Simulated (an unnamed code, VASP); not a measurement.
## CrSiB3: VASP beside the unnamed code

```xyz
5
Lattice="3.5581 0.0000 0.0000 0.0000 3.5581 0.0000 0.0000 0.0000 3.5581" Properties=species:S:1:pos:R:3 pbc="T T T"
Cr    0.0000    0.0000    0.0000
Si    1.7791    1.7791    1.7791
B     1.7791    0.0000    1.7791
B     1.7791    1.7791    0.0000
B     0.0000    1.7791    1.7791
```

Change from the starting cell: species swapped into the RbHgF3 type (Pm-3m, No. 221).

Alike in both runs: task relaxation of cell and atoms; functional PBE; k mesh 6 × 6 × 6; occupations gaussian, width 0.1 eV; collinear spin.

|  | VASP | unnamed code |
| --- | --- | --- |
| version | VASP 6.6.1 | unnamed code |
| potentials or method | VASP PAW PBE potentials, release 64 (Cr_pv, Si, B), cutoff 600 eV | scalar-relativistic, plane waves, PAW |
| valence electrons in the cell | 25 | 27 |

VASP gave:

| Item | Value |
| --- | --- |
| gap on the k mesh at the Fermi level, each at its own relaxed structure (eV) | none |
| net moment per atom (μB) | 0.09 |
| size of the moment on the site where the two differ most (μB) | 0.47 |
| relaxed volume (Å³/atom) | 11.55 |
| relaxed length of the cell vector where the two differ most in proportion (Å) | 3.865 |

**Question.** Estimate the unnamed code's values.

**Answer.** gap on the k mesh at the Fermi level, each at its own relaxed structure (eV): none; net moment per atom (μB): 0.71; size of the moment on the site where the two differ most (μB): 3.46; relaxed volume (Å³/atom): 12.08; relaxed length of the cell vector where the two differ most in proportion (Å): 3.924.

The net moments are unlike, so the other rows may belong to different states. Site moments also hang on the region over which each program counts them. A gap of «none» marks a metal or a gap that the smearing closes. VASP's potentials hold 25 valence electrons a cell and the unnamed code's 27, so a difference there can come from the potentials and not from the codes.

Noted on VASP's run: the volume moved by over 15 %.

Run times:

|  | VASP | unnamed code |
| --- | --- | --- |
| wall time | not given | 25 s |
| run on | 1 core | 1 thread |
| processor | Intel Xeon 8259CL | Arm Neoverse V1 |
| launch command | `mpirun -np 1 vasp_std > vasp.out` | `dft run input.yaml --threads 1 --pin off --max-ram 2560MiB --backend cpu --events-out ev --progress --plain --runs-dir out` |

Each run was timed once on a shared host, so it is rough. The unnamed code's time covers its whole relaxation, of 8 steps. The unnamed code was a development build. These times show the scale of the cost.
